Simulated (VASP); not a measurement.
# IrO2 (P4_2/mnm) in VASP: single point with PBE

Aim: the single point of IrO2 with PBE.

Program: VASP 6.6.1. These are calculated values, not measurements. Logs are shortened: lines on timing, memory, paths and dates and some standing lists are left out, and cuts for length are marked.

### Step 1. The cell of the first run

The structure is tetragonal, space group P4_2/mnm (No. 136). The conventional cell has a = 4.569 Å, b = 4.569 Å, c = 3.125 Å, α = 90.00°, β = 90.00°, γ = 90.00°. Ir (site symmetry mmm) has 6 O at 1.95 to 2.02 Å within 2.6 Å. Within 2.6 Å of O (site symmetry m2m) lie 3 Ir at 1.95 to 2.02 Å and 1 O at 2.57 Å.

### Step 2. Single point, PBE

INCAR

```
  PREC = Accurate
  ENCUT = 700
  EDIFF = 1E-6
  ISMEAR = 0
  SIGMA = 0.15
  LREAL = False
  LASPH = True
  NELM = 120
  ALGO = Normal
  ISIF = 2
  LWAVE = False
  LCHARG = False
  GGA = PE
  NBANDS = 38
  GGA_COMPAT = False
```

KPOINTS

```
regular mesh
0
Gamma
  10 10 12
```

POSCAR

```
IrO2
1.0
    4.5688985183      0.0000000000      0.0000000000
    0.0000000000      4.5688985183      0.0000000000
    0.0000000000      0.0000000000      3.1246696966
Ir O
2 4
Direct
    0.0000000000      0.0000000000      0.0000000000
    0.5000000000      0.5000000000      0.5000000000
    0.3010202665      0.3010202665      0.0000000000
    0.1989797335      0.8010202665      0.5000000000
    0.6989797335      0.6989797335      0.0000000000
    0.8010202665      0.1989797335      0.5000000000
```

Potentials or basis: VASP PAW PBE potentials, release 64 (Ir_sv_GW, O).

Run with:

```bash
$ cat potpaw_PBE.64/Ir_sv_GW/POTCAR potpaw_PBE.64/O/POTCAR > POTCAR
$ mpirun -np 1 vasp_std > vasp.out
```

OUTCAR:

```text
PREC = Accurate
   ENCUT = 700
   EDIFF = 1E-6
   ISMEAR = 0
   LREAL = False
   LASPH = True
   NELM = 120
   ISIF = 2
   GGA = PE

 ion  position               nearest neighbor table
   1  0.000  0.000  0.000-   3 1.95   5 1.95   4 2.02   6 2.02   4 2.02   6 2.02
   2  0.500  0.500  0.500-   4 1.95   6 1.95   5 2.02   3 2.02   3 2.02   5 2.02
   3  0.301  0.301  0.000-   1 1.95   2 2.02   2 2.02
   4  0.199  0.801  0.500-   2 1.95   1 2.02   1 2.02
   5  0.699  0.699  0.000-   1 1.95   2 2.02   2 2.02
   6  0.801  0.199  0.500-   2 1.95   1 2.02   1 2.02

  LATTYP: Found a simple tetragonal cell.
 ALAT       =     4.5688985183
 C/A-ratio  =     0.6839000000

  Lattice vectors:

 A1 = (   4.5688985183,   0.0000000000,   0.0000000000)
 A2 = (   0.0000000000,   4.5688985183,   0.0000000000)
 A3 = (   0.0000000000,   0.0000000000,   3.1246696966)

Analysis of symmetry for initial positions (statically):
=====================================================================
 Subroutine PRICEL returns:
 Original cell was already a primitive cell.

 Routine SETGRP: Setting up the symmetry group for a
 simple tetragonal supercell.

 Subroutine GETGRP returns: Found 16 space group operations
 (whereof  8 operations were pure point group operations)
 out of a pool of 16 trial point group operations.

The static configuration has the point symmetry D_2h.
 The point group associated with its full space group is D_4h.

Analysis of symmetry for dynamics (positions and initial velocities):
=====================================================================
 Subroutine PRICEL returns:
 Original cell was already a primitive cell.

 Routine SETGRP: Setting up the symmetry group for a
 simple tetragonal supercell.

 Subroutine GETGRP returns: Found 16 space group operations
 (whereof  8 operations were pure point group operations)
 out of a pool of 16 trial point group operations.

The dynamic configuration has the point symmetry D_2h.
 The point group associated with its full space group is D_4h.

 Subroutine INISYM returns: Found 16 space group operations
 (whereof  8 operations are pure point group operations),
 and found     1 'primitive' translations

----------------------------------------------------------------------------------------

                                     Primitive cell

  volume of cell :      65.2270

[... 99 lines left out ...]
   NSW    =      0    number of steps for IOM
   IBRION =     -1    ionic relax: 0-MD 1-quasi-New 2-CG
   NFREE  =      0    steps in history (QN), initial steepest desc. (CG)
   ISIF   =      2    stress and relaxation
   ISYM   =      2    0-nonsym 1-usesym 2-fastsym
   POTIM  = 0.5000    time-step for ionic-motion
   TEBEG  =    0.0;   TEEND  =   0.0 temperature during run
   PSTRESS=    0.0 pullay stress
   NELECT =      58.0000    total number of electrons
   NUPDOWN=      -1.0000    fix difference up-down
   EMIN   =  10.00;   EMAX   =-10.00  energy-range for DOS
   EFERMI =   0.00;   METHOD = LEGACY
   ISMEAR =     0;   SIGMA  =   0.15  broadening in eV -4-tet -1-fermi 0-gaus
   EFERMI_NEDOS =   21; number of points for ismear=-14 and -15
   IALGO  =     38    algorithm
   IMIX   =      4    mixing-type and parameters
     AMIX     =   0.40;   BMIX     =  1.00
     AMIX_MAG =   1.60;   BMIX_MAG =  1.00
  volume/ion in A,a.u.               =      10.87        73.36
  Fermi-wavevector in a.u.,A,eV,Ry     =   1.574255  2.974911 33.719036  2.478279
  Thomas-Fermi vector in A             =   2.675417
   LORBIT       =      0    0 simple, 1 ext, 2 COOP (PROOUT), +10 PAW based schemes
   GGA     = PE    functional components
   LHFCALC =     F    Hartree Fock is set to
   AEXX    =    0.0000 exact exchange contribution
   IVDW    =     0    specifies the selected vdW correction
   LEPSILON=     F    determine dielectric tensor
   LRPA    =     F    only Hartree local field effects (RPA)
 non-spin polarized calculation
 Gauss-broadening in eV      SIGMA  =   0.15
  energy-cutoff  :      700.00
  volume of cell :       65.23
 maximum number of plane-waves:      2772
 NGX is ok and might be reduce to    40

 number of electron      57.9999991 magnetization

 Free energy of the ion-electron system (eV)
  ---------------------------------------------------
  ext. energy  EPLUGINS =         0.00000000
  ---------------------------------------------------
  free energy    TOTEN  =       -43.56909617 eV

  energy without entropy =      -43.53526261  energy(sigma->0) =      -43.55217939

 E-fermi :   7.0406     XC(G=0): -12.1322

 val. band max:        7.0291578294   @ k =   0.4000   0.4000   0.0833
 cond. band min:       7.0486725239   @ k =   0.4000   0.4000   0.1667
 fundamental gap:      0.0195146945
 Fermi energy:         7.0405900532

 k-point     1 :       0.0000    0.0000    0.0000
  band No.  band energies     occupation
      1     -86.4719      2.00000
      2     -86.4706      2.00000
      3     -43.4072      2.00000
      4     -43.4072      2.00000
      5     -43.1776      2.00000
      6     -43.1644      2.00000
[... 973 lines left out ...]
     37      15.9447      0.00000
     38      18.5677      0.00000

 [... further k-points ...]

------------------------ aborting loop because EDIFF is reached ----------------------------------------

  FORCE on cell =-STRESS in cart. coord.  units (eV):
  Direction    XX          YY          ZZ          XY          YZ          ZX
  --------------------------------------------------------------------------------------
  -------------------------------------------------------------------------------------
  Total        0.2166400      0.2166400      0.4998594      0.0000000      0.0000000      0.0000000
  in kB        5.3213532      5.3213532     12.2781033      0.0000000      0.0000000      0.0000000
  external PRESSURE =       7.6402699 kB  Pullay stress =       0.0000000 kB

 VOLUME and BASIS-vectors are now :
 -----------------------------------------------------------------------------
  energy-cutoff  :      700.00
  volume of cell :       65.23
      direct lattice vectors                 reciprocal lattice vectors
     4.568898518  0.000000000  0.000000000     0.218871134  0.000000000  0.000000000
     0.000000000  4.568898518  0.000000000     0.000000000  0.218871134  0.000000000
     0.000000000  0.000000000  3.124669697     0.000000000  0.000000000  0.320033827

 POSITION                                       TOTAL-FORCE (eV/Angst)
 -----------------------------------------------------------------------------------
      0.00000      0.00000      0.00000         0.000000     -0.000000     -0.000000
      2.28445      2.28445      1.56233         0.000000     -0.000000     -0.000000
      1.37533      1.37533      0.00000         0.729057      0.729057     -0.000000
      0.90912      3.65978      1.56233        -0.729057      0.729057     -0.000000
      3.19357      3.19357      0.00000        -0.729057     -0.729057      0.000000
      3.65978      0.90912      1.56233         0.729057     -0.729057      0.000000
 -----------------------------------------------------------------------------------
    total drift:                                0.000000     -0.000000     -0.000000

  FREE ENERGIE OF THE ION-ELECTRON SYSTEM (eV)
  ---------------------------------------------------
  free  energy   TOTEN  =       -43.5690961660 eV

  energy  without entropy=      -43.5352626074  energy(sigma->0) =      -43.55217939
```

OSZICAR:

```text
N       E                     dE             d eps       ncg     rms          rms(c)
DAV:   1     0.625954790432E+03    0.62595E+03   -0.44818E+04 11284   0.199E+03
DAV:   2    -0.261050219591E+02   -0.65206E+03   -0.63712E+03 13370   0.525E+02
DAV:   3    -0.563168048848E+02   -0.30212E+02   -0.29627E+02 13328   0.109E+02
DAV:   4    -0.566448687464E+02   -0.32806E+00   -0.32715E+00 13064   0.116E+01
DAV:   5    -0.566481415532E+02   -0.32728E-02   -0.32717E-02 13262   0.979E-01    0.778E+01
DAV:   6    -0.445862415292E+02    0.12062E+02   -0.50089E+01 11826   0.456E+01    0.566E+01
DAV:   7    -0.437319953452E+02    0.85425E+00   -0.56983E+00 12134   0.199E+01    0.348E+01
DAV:   8    -0.435958661025E+02    0.13613E+00   -0.73879E-01 12886   0.684E+00    0.241E+00
DAV:   9    -0.435715785665E+02    0.24288E-01   -0.50011E-02 12216   0.178E+00    0.138E+00
DAV:  10    -0.435700579045E+02    0.15207E-02   -0.24225E-02 12672   0.861E-01    0.400E-01
DAV:  11    -0.435692462349E+02    0.81167E-03   -0.63596E-03 12210   0.539E-01    0.420E-01
DAV:  12    -0.435690969395E+02    0.14930E-03   -0.38205E-04 12036   0.131E-01    0.760E-02
DAV:  13    -0.435690959413E+02    0.99822E-06   -0.43916E-05 12584   0.406E-02    0.313E-02
DAV:  14    -0.435690961660E+02   -0.22476E-06   -0.17546E-06  9002   0.918E-03
   1 F= -.43569096E+02 E0= -.43552179E+02  d E =-.338336E-01
```

stdout:

```text
POSCAR found type information on POSCAR IrO
 POSCAR found :  2 types and       6 ions
 scaLAPACK will be used
 LDA part: xc-table for (Slater+PW92), standard interpolation
 POSCAR, INCAR and KPOINTS ok, starting setup
 FFT: planning ... GRIDC
 FFT: planning ... GRID_SOFT
 FFT: planning ... GRID
 WAVECAR not read
 entering main loop
```

Run time: 9.4 min. Hardware: 1 thread of Intel Xeon Platinum 8175M at 2.50GHz (Skylake/Cascade Lake), shared host; peak memory 0.54 GiB.

What came out:

```yaml
Free_energy: -43.5691 eV
Pressure: 0.8 GPa
Largest_force: 1.031 eV/Å
Band_gap_on_the_k_mesh: zero (bands 29 and 30 overlap by 1.17 eV)
```

Forces on the atoms (eV/Å):
```
Ir   0.000  0.000  0.000
Ir   0.000  0.000  0.000
O    0.729  0.729  0.000
O   -0.729  0.729  0.000
O   -0.729 -0.729  0.000
O    0.729 -0.729  0.000
```

Caveat: spin-orbit coupling is left out, which moves the levels of the heavy elements; forces of over 1 eV/Å act on the atoms, so gaps and moduli don't describe the material at rest.
